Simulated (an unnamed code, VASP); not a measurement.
## Two plane-wave programs on Na

```xyz
1
Lattice="-2.1019 2.1019 2.1019 2.1019 -2.1019 2.1019 2.1019 2.1019 -2.1019" Properties=species:S:1:pos:R:3 pbc="T T T"
Na    0.0000    0.0000    0.0000
```

Alike in both runs: functional PBE; k mesh 14 × 14 × 14; occupations fermi-dirac, width 0.15 eV; no spin polarisation.

The unnamed code relaxed the structure, and its values are those at the end. VASP's run is a single point on that final structure, the one shown.

```csv
,VASP,unnamed code
version,VASP 6.6.1,unnamed code
potentials or method,"VASP PAW PBE potentials, release 64 (Na_pv)","scalar-relativistic, plane waves, PAW"
plane-wave cutoff (eV),520,420
valence electrons in the cell,7,9
```

```csv
,VASP,unnamed code,unnamed code less VASP
gap on the k mesh at the Fermi level (eV),none,none,-
pressure (GPa),-0.1,0.0,+0.10
```

A gap of «none» marks a metal or a gap that the smearing closes. VASP's potentials hold 7 valence electrons a cell and the unnamed code's 9, so a difference there can come from the potentials and not from the codes.

Cost of the runs:

- unnamed code: 2.4 s of wall time on 4 threads of an Intel Xeon Platinum 8259CL (Skylake/Cascade Lake), started by `dft run input.yaml --threads 4 --pin off --max-ram 10240MiB --backend cpu --events-out ev --progress --plain --runs-dir out`.

Each run was timed once on a shared host, so it is rough. The unnamed code's time covers its whole relaxation, of 4 steps. The unnamed code was a development build. These times show the scale of the cost.
